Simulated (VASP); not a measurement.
# TiO (C2/m) in VASP: further runs

Runs on TiO. Level: LDA. Tasks: single point.

All numbers are computed with VASP 6.6.1; they aren't measurements. Logs are shortened: lines on timing, memory, paths and dates and some standing lists are left out, and cuts for length are marked.

## Step 1: The cell of the first run

It takes space group C2/m (No. 12, monoclinic). Conventional cell: a = 9.119 Å, b = 4.086 Å, c = 5.710 Å, α = 90.00°, β = 107.42°, γ = 90.00°. Within 2.6 Å of Ti (site symmetry m) lie 5 O at 1.95 to 2.11 Å. Ti (site symmetry m) has 5 O at 2.02 to 2.06 Å and 9 Ti at 2.78 to 2.93 Å within 3.0 Å. Ti (site symmetry 2/m) has 4 O at 2.00 to 2.05 Å within 2.7 Å. Within 2.6 Å of O (site symmetry 2/m) lie 4 Ti at 1.95 to 2.02 Å. O (site symmetry m) has 5 Ti at 2.04 to 2.07 Å and 10 O at 2.80 to 2.94 Å within 3.0 Å. Within 3.0 Å of O (site symmetry m) lie 5 Ti at 2.00 to 2.11 Å and 9 O at 2.80 to 2.94 Å.

## Step 2: Single point, LDA

The input, INCAR:

```
SYSTEM = TiO
  PREC = Accurate
  ENCUT = 600
  EDIFF = 1E-6
  ISMEAR = 0
  SIGMA = 0.1
  LREAL = .FALSE.
  LASPH = .TRUE.
  NELM = 120
  ALGO = Normal
  ISIF = 2
  LWAVE = .FALSE.
  LCHARG = .FALSE.
  GGA = CA
  NBANDS = 56
  GGA_COMPAT = .FALSE.
```

The input, KPOINTS:

```
Automatic mesh
0
G
  6 6 4
  0 0 0
```

The input, POSCAR:

```
TiO
1.0
    4.5597388610     -2.0430277825      0.0041188906
    4.5597388610      2.0430277825      0.0041188906
   -1.7138681275      0.0000000000      5.4463199833
Ti O
5 5
Direct
    0.6529546207      0.6529546207      0.3236032535
    0.3470453793      0.3470453793      0.6763967465
    0.6662924003      0.6662924003      0.8322869584
    0.3337075997      0.3337075997      0.1677130416
    0.0000000000      0.0000000000      0.5000000000
    0.5000000000      0.5000000000      0.0000000000
    0.8313488709      0.8313488709      0.1688427305
    0.1686511291      0.1686511291      0.8311572695
    0.8313783332      0.8313783332      0.6584695665
    0.1686216668      0.1686216668      0.3415304335
```

Potentials or basis: VASP PAW LDA potentials, release 64 (Ti_sv, O).

Run with:

```
> cat potpaw_LDA.64/Ti_sv/POTCAR potpaw_LDA.64/O/POTCAR > POTCAR
> mpirun -np 1 vasp_std > vasp.out
```

OUTCAR:

```text
SYSTEM = TiO
   PREC = Accurate
   ENCUT = 600
   EDIFF = 1E-6
   ISMEAR = 0
   LREAL = .FALSE.
   LASPH = .TRUE.
   NELM = 120
   ISIF = 2
   GGA = CA

 ion  position               nearest neighbor table
   1  0.653  0.653  0.324-   6 1.95  10 2.05  10 2.05   7 2.07   9 2.11   4 2.78   5 2.82   5 2.82
                             3 2.84   3 2.87
   2  0.347  0.347  0.676-   6 1.95   9 2.05   9 2.05   8 2.07  10 2.11   3 2.78   5 2.82   5 2.82
                             4 2.84   4 2.87
   3  0.666  0.666  0.832-   6 2.02   9 2.04   8 2.04   8 2.04   7 2.06   2 2.78   1 2.84   1 2.87
                             5 2.89   5 2.89   4 2.90   4 2.90
   4  0.334  0.334  0.168-   6 2.02  10 2.04   7 2.04   7 2.04   8 2.06   1 2.78   2 2.84   2 2.87
                             5 2.89   5 2.89   3 2.90   3 2.90
   5  0.000  0.000  0.500-   9 2.00  10 2.00   7 2.05   8 2.05   1 2.82   1 2.82   2 2.82   2 2.82
                             3 2.89   4 2.89   3 2.89   4 2.89
   6  0.500  0.500  0.000-   2 1.95   1 1.95   3 2.02   4 2.02
   7  0.831  0.831  0.169-   4 2.04   4 2.04   5 2.05   3 2.06   1 2.07
   8  0.169  0.169  0.831-   3 2.04   3 2.04   5 2.05   4 2.06   2 2.07
   9  0.831  0.831  0.658-   5 2.00   3 2.04   2 2.05   2 2.05   1 2.11
  10  0.169  0.169  0.342-   5 2.00   4 2.04   1 2.05   1 2.05   2 2.11

  LATTYP: Found a base centered monoclinic cell.
 ALAT       =     9.1194814427
 B/A-ratio  =     0.4480578847
 C/A-ratio  =     0.6260902775
 COS(beta)  =    -0.2993102999

  Lattice vectors:

 A1 = (   4.5597388610,  -2.0430277825,   0.0041188906)
 A2 = (   4.5597388610,   2.0430277825,   0.0041188906)
 A3 = (  -1.7138681275,   0.0000000000,   5.4463199833)

Analysis of symmetry for initial positions (statically):
=====================================================================
 Subroutine PRICEL returns:
 Original cell was already a primitive cell.

 Routine SETGRP: Setting up the symmetry group for a
 base centered monoclinic supercell.

 Subroutine GETGRP returns: Found  4 space group operations
 (whereof  4 operations were pure point group operations)
 out of a pool of  4 trial point group operations.

The static configuration has the point symmetry C_2h.

Analysis of symmetry for dynamics (positions and initial velocities):
=====================================================================
 Subroutine PRICEL returns:
 Original cell was already a primitive cell.

 Routine SETGRP: Setting up the symmetry group for a
 base centered monoclinic supercell.

 Subroutine GETGRP returns: Found  4 space group operations
 (whereof  4 operations were pure point group operations)
 out of a pool of  4 trial point group operations.

The dynamic configuration has the point symmetry C_2h.

 Subroutine INISYM returns: Found  4 space group operations
 (whereof  4 operations are pure point group operations),
 and found     1 'primitive' translations

----------------------------------------------------------------------------------------

                                     Primitive cell

  volume of cell :     101.5011

  direct lattice vectors                    reciprocal lattice vectors
     4.559738861 -2.043027782  0.004118891     0.109624241 -0.244734802  0.034496962
     4.559738861  2.043027782  0.004118891     0.109624241  0.244734802  0.034496962
    -1.713868128  0.000000000  5.446319983    -0.000165811  0.000000000  0.183558040

  length of vectors
     4.996518585  4.996518585  5.709618667     0.270374995  0.270374995  0.183558115

  position of ions in fractional coordinates (direct lattice)
     0.652954621  0.652954621  0.323603254
     0.347045379  0.347045379  0.676396747
     0.666292400  0.666292400  0.832286958
     0.333707600  0.333707600  0.167713042
     0.000000000  0.000000000  0.500000000
     0.500000000  0.500000000  1.000000000
     0.831348871  0.831348871  0.168842731
     0.168651129  0.168651129  0.831157269
     0.831378333  0.831378333  0.658469567
     0.168621667  0.168621667  0.341530433

  ion indices of the primitive-cell ions
   primitive index   ion index
                 1           1
                 2           2
                 3           3
                 4           4
                 5           5
                 6           6
                 7           7
                 8           8
                 9           9
                10          10

----------------------------------------------------------------------------------------

 KPOINTS: Automatic mesh

Automatic generation of k-mesh.
 Grid dimensions read from file:
 generate k-points for:    6    6    4

 Generating k-lattice:

  Cartesian coordinates                     Fractional coordinates (reciprocal lattice)
     0.018270707 -0.040789134  0.005749494     0.166666667 -0.000000000  0.000000000
     0.018270707  0.040789134  0.005749494    -0.000000000  0.166666667  0.000000000
    -0.000041453  0.000000000  0.045889510    -0.000000000 -0.000000000  0.250000000

  Length of vectors
     0.045062499  0.045062499  0.045889529

  Shift w.r.t. Gamma in fractional coordinates (k-lattice)
     0.000000000  0.000000000  0.000000000

 Subroutine IBZKPT returns following result:
 ===========================================

 Found     47 irreducible k-points:

 Following reciprocal coordinates:
            Coordinates               Weight
  0.000000  0.000000  0.000000      1.000000
  0.166667  0.000000  0.000000      4.000000
  0.333333  0.000000  0.000000      4.000000
  0.500000  0.000000  0.000000      2.000000
  0.166667  0.166667  0.000000      2.000000
  0.333333  0.166667  0.000000      4.000000
[... 16 lines left out ...]
 -0.333333  0.166667  0.250000      4.000000
 -0.166667  0.166667  0.250000      4.000000
 [... further k-points ...]
   k-points           NKPTS =     47   k-points in BZ     NKDIM =     47   number of bands    NBANDS=     56
   number of dos      NEDOS =    301   number of ions     NIONS =     10
   total plane-waves  NPLWV =  76800
   dimension x,y,z NGX =    40 NGY =   40 NGZ =   48
   dimension x,y,z NGXF=    80 NGYF=   80 NGZF=   96
   ions per type =               5   5
   NGX,Y,Z   is equivalent  to a cutoff of  13.31, 13.31, 13.98 a.u.
   NGXF,Y,Z  is equivalent  to a cutoff of  26.62, 26.62, 27.95 a.u.
 SYSTEM =  TiO
   PREC   = accura    normal or accurate (medium, high low for compatibility)
   ISTART =      0    job   : 0-new  1-cont  2-samecut
   ICHARG =      2    charge: 1-file 2-atom 10-const
   ISPIN  =      1    spin polarized calculation?
   LNONCOLLINEAR =      F non collinear calculations
   LSORBIT =      F    spin-orbit coupling
   LASPH  =      T    aspherical Exc in radial PAW
   ENCUT  =  600.0 eV  44.10 Ry    6.64 a.u.   9.98  9.98 11.40*2*pi/ulx,y,z
   NELM   =    120;   NELMIN=  2; NELMDL= -5     # of ELM steps
   EDIFF  = 0.1E-05   stopping-criterion for ELM
   LREAL  =      F    real-space projection
   EDIFFG = 0.1E-04   stopping-criterion for IOM
   NSW    =      0    number of steps for IOM
   IBRION =     -1    ionic relax: 0-MD 1-quasi-New 2-CG
   NFREE  =      0    steps in history (QN), initial steepest desc. (CG)
   ISIF   =      2    stress and relaxation
   ISYM   =      2    0-nonsym 1-usesym 2-fastsym
   POTIM  = 0.5000    time-step for ionic-motion
   TEBEG  =    0.0;   TEEND  =   0.0 temperature during run
   PSTRESS=    0.0 pullay stress
   NELECT =      90.0000    total number of electrons
   NUPDOWN=      -1.0000    fix difference up-down
   EMIN   =  10.00;   EMAX   =-10.00  energy-range for DOS
   EFERMI =   0.00;   METHOD = LEGACY
   ISMEAR =     0;   SIGMA  =   0.10  broadening in eV -4-tet -1-fermi 0-gaus
   EFERMI_NEDOS =   21; number of points for ismear=-14 and -15
   IALGO  =     38    algorithm
   IMIX   =      4    mixing-type and parameters
     AMIX     =   0.40;   BMIX     =  1.00
     AMIX_MAG =   1.60;   BMIX_MAG =  1.00
  volume/ion in A,a.u.               =      10.15        68.50
  Fermi-wavevector in a.u.,A,eV,Ry     =   1.572771  2.972106 33.655473  2.473607
  Thomas-Fermi vector in A             =   2.674155
   LORBIT       =      0    0 simple, 1 ext, 2 COOP (PROOUT), +10 PAW based schemes
   GGA     = CA    functional components
   LHFCALC =     F    Hartree Fock is set to
   AEXX    =    0.0000 exact exchange contribution
   IVDW    =     0    specifies the selected vdW correction
   LEPSILON=     F    determine dielectric tensor
   LRPA    =     F    only Hartree local field effects (RPA)
 non-spin polarized calculation
 Gauss-broadening in eV      SIGMA  =   0.10
  energy-cutoff  :      600.00
  volume of cell :      101.50
 maximum number of plane-waves:      3412
   NGX = 19   NGY = 19   NGZ = 23

 number of electron      90.0000011 magnetization

 Free energy of the ion-electron system (eV)
  ---------------------------------------------------
  ext. energy  EPLUGINS =         0.00000000
  ---------------------------------------------------
  free energy    TOTEN  =       -98.68146303 eV

  energy without entropy =      -98.65802475  energy(sigma->0) =      -98.66974389

 E-fermi :  10.0256     XC(G=0): -12.8912

 val. band max:       10.0229627244   @ k =   0.3333   0.3333   0.2500
 cond. band min:      10.0347009763   @ k =   0.1667   0.1667   0.2500
 fundamental gap:      0.0117382518
 Fermi energy:        10.0255533836

 k-point     1 :       0.0000    0.0000    0.0000
  band No.  band energies     occupation
      1     -46.9307      2.00000
      2     -46.8320      2.00000
      3     -46.7554      2.00000
      4     -46.7534      2.00000
      5     -46.3083      2.00000
      6     -24.1080      2.00000
[... 1405 lines left out ...]
     55      12.1694      0.00000
     56      12.4805      0.00000

 [... further k-points ...]

------------------------ aborting loop because EDIFF is reached ----------------------------------------

  FORCE on cell =-STRESS in cart. coord.  units (eV):
  Direction    XX          YY          ZZ          XY          YZ          ZX
  --------------------------------------------------------------------------------------
  -------------------------------------------------------------------------------------
  Total        0.5165360      0.4849753      0.5644041      0.0000000      0.0000000      0.0049341
  in kB        8.1534294      7.6552505      8.9090190      0.0000000      0.0000000      0.0778840
  external PRESSURE =       8.2392330 kB  Pullay stress =       0.0000000 kB

 VOLUME and BASIS-vectors are now :
 -----------------------------------------------------------------------------
  energy-cutoff  :      600.00
  volume of cell :      101.50
      direct lattice vectors                 reciprocal lattice vectors
     4.559738861 -2.043027782  0.004118891     0.109624241 -0.244734802  0.034496962
     4.559738861  2.043027782  0.004118891     0.109624241  0.244734802  0.034496962
    -1.713868128  0.000000000  5.446319983    -0.000165811  0.000000000  0.183558040

 POSITION                                       TOTAL-FORCE (eV/Angst)
 -----------------------------------------------------------------------------------
      5.39999      0.00000      1.76783        -0.006852      0.000000      0.019763
      2.00562      0.00000      3.68673         0.006852      0.000000     -0.019763
      4.64981      0.00000      4.53839        -0.014488      0.000000     -0.020544
      2.75580      0.00000      0.91617         0.014488      0.000000      0.020544
     -0.85693      0.00000      2.72316         0.000000      0.000000      0.000000
      4.55974      0.00000      0.00412         0.000000      0.000000      0.000000
      7.29209      0.00000      0.92642         0.046396      0.000000     -0.000829
      0.11352      0.00000      4.52814        -0.046396      0.000000      0.000829
      6.45321      0.00000      3.59308        -0.001787      0.000000      0.022683
      0.95240      0.00000      1.86147         0.001787      0.000000     -0.022683
 -----------------------------------------------------------------------------------
    total drift:                                0.000000      0.000000     -0.000000

  FREE ENERGIE OF THE ION-ELECTRON SYSTEM (eV)
  ---------------------------------------------------
  free  energy   TOTEN  =       -98.6814630295 eV

  energy  without entropy=      -98.6580247498  energy(sigma->0) =      -98.66974389
```

Wall time 12 min (1 thread of Oxide Virtual Turin-like, shared host); peak memory 0.33 GiB.

Results:

* Free energy: -98.6815 eV
* Pressure: 0.8 GPa
* Largest force: 0.046 eV/Å
* Band gap on the k mesh: zero (bands 45 and 46 overlap by 1.06 eV)

Forces on the atoms (eV/Å):
```
Ti  -0.007  0.000  0.020
Ti   0.007  0.000 -0.020
Ti  -0.014  0.000 -0.021
Ti   0.014  0.000  0.021
Ti   0.000  0.000  0.000
O    0.000  0.000  0.000
O    0.046  0.000 -0.001
O   -0.046  0.000  0.001
O   -0.002  0.000  0.023
O    0.002  0.000 -0.023
```

Levels at points of the mesh, in eV from the Fermi level:
```csv
k point,band 42,band 43,band 44,band 45,band 46,band 47,band 48,band 49
"(0.00, 0.00, 0.00)",-2.36,-0.89,-0.42,-0.37,-0.28,0.37,0.74,1.08
"(0.50, 0.00, 0.00)",-1.06,-0.96,-0.55,-0.16,0.80,0.81,0.90,1.73
"(0.50, 0.50, 0.00)",-2.37,-2.29,-1.36,-0.01,0.30,0.54,0.67,1.04
"(0.00, 0.00, 0.50)",-1.52,-0.67,-0.50,-0.32,-0.18,0.45,0.73,0.85
"(0.50, 0.00, 0.50)",-1.18,-0.68,-0.48,0.62,0.83,1.22,1.25,1.33
"(0.50, 0.50, 0.50)",-1.77,-1.63,-1.28,-0.90,-0.43,-0.09,0.93,1.05
```

Caveat: semilocal functionals often make such compounds metallic where correlation or magnetic order opens a gap, which also shifts bond lengths.

## Step 3: Single point, LDA

This run uses another cell than the first one, of 10.75 Å³/atom.

The input, INCAR:

```
PREC = Accurate
ENCUT = 600
EDIFF = 1E-6
ISMEAR = 0
SIGMA = 0.1
LREAL = False
LASPH = True
NELM = 120
ALGO = Normal
ISIF = 2
LWAVE = False
LCHARG = False
NBANDS = 56
GGA_COMPAT = False
```

The input, KPOINTS:

```
Automatic mesh
0
Gamma
  6 6 4
```

The input, POSCAR:

```
TiO
1.0
    4.6600817300     -2.0668824100      0.0000000000
    4.6600817300      2.0668824100      0.0000000000
   -1.7566226900      0.0000000000      5.5780057000
Ti O
5 5
Direct
    0.6445104000      0.6445104000      0.3281727000
    0.3554896000      0.3554896000      0.6718273000
    0.6582425800      0.6582425800      0.8218540300
    0.3417574200      0.3417574200      0.1781459700
    0.0000000000      0.0000000000      0.5000000000
    0.5000000000      0.5000000000      0.0000000000
    0.8232628500      0.8232628500      0.1691592900
    0.1767371500      0.1767371500      0.8308407100
    0.8257181100      0.8257181100      0.6533492700
    0.1742818900      0.1742818900      0.3466507300
```

Potentials or basis: VASP PAW LDA potentials, release 64 (Ti_sv, O).

Run with:

```
> cat potpaw_LDA.64/Ti_sv/POTCAR potpaw_LDA.64/O/POTCAR > POTCAR
> mpirun -np 1 vasp_std > vasp.out
```

It took 14 min on 1 thread of Oxide Virtual Turin-like, shared host; peak memory 0.35 GiB.

The run converged. Its results:

```
Free energy            : -98.4009 eV
Pressure               : -11.1 GPa
Largest force          : 0.639 eV/Å
Band gap on the k mesh : zero (bands 45 and 46 overlap by 0.64 eV)
```

Forces on the atoms (eV/Å):
```
Ti   0.603  0.000 -0.211
Ti  -0.603  0.000  0.211
Ti   0.339  0.000  0.395
Ti  -0.339  0.000 -0.395
Ti   0.000  0.000  0.000
O    0.000  0.000  0.000
O   -0.047  0.000  0.194
O    0.047  0.000 -0.194
O    0.095  0.000 -0.151
O   -0.095  0.000  0.151
```

Stress tensor (GPa, compression positive):
```
-11.62   0.00   0.23
  0.00 -10.42   0.00
  0.23   0.00 -11.21
```

Levels at points of the mesh, in eV from the Fermi level:
```
           k point  band 41  band 42  band 43  band 44  band 45  band 46  band 47  band 48  band 49  band 50
(0.00, 0.00, 0.00)    -2.89    -2.01    -0.61    -0.55    -0.55     0.08     0.37     0.70     0.82     0.88
(0.50, 0.00, 0.00)    -1.45    -1.00    -0.97    -0.51    -0.31     0.55     0.84     0.97     1.58     1.59
(0.50, 0.50, 0.00)    -2.39    -2.01    -2.00    -1.03    -0.42     0.40     0.54     0.76     0.84     1.09
(0.00, 0.00, 0.50)    -2.52    -1.31    -0.64    -0.48    -0.44     0.11     0.25     0.36     0.82     0.93
(0.50, 0.00, 0.50)    -1.48    -1.05    -0.69    -0.60     0.17     0.73     1.00     1.13     1.19     1.29
(0.50, 0.50, 0.50)    -2.69    -1.55    -1.47    -0.94    -0.72    -0.37    -0.18     0.67     0.73     1.61
```

Caveat: the cell stands under tension; semilocal functionals often make such compounds metallic where correlation or magnetic order opens a gap, which also shifts bond lengths.

The gap in the log of VASP goes by the Fermi energy; the results here count the filled bands.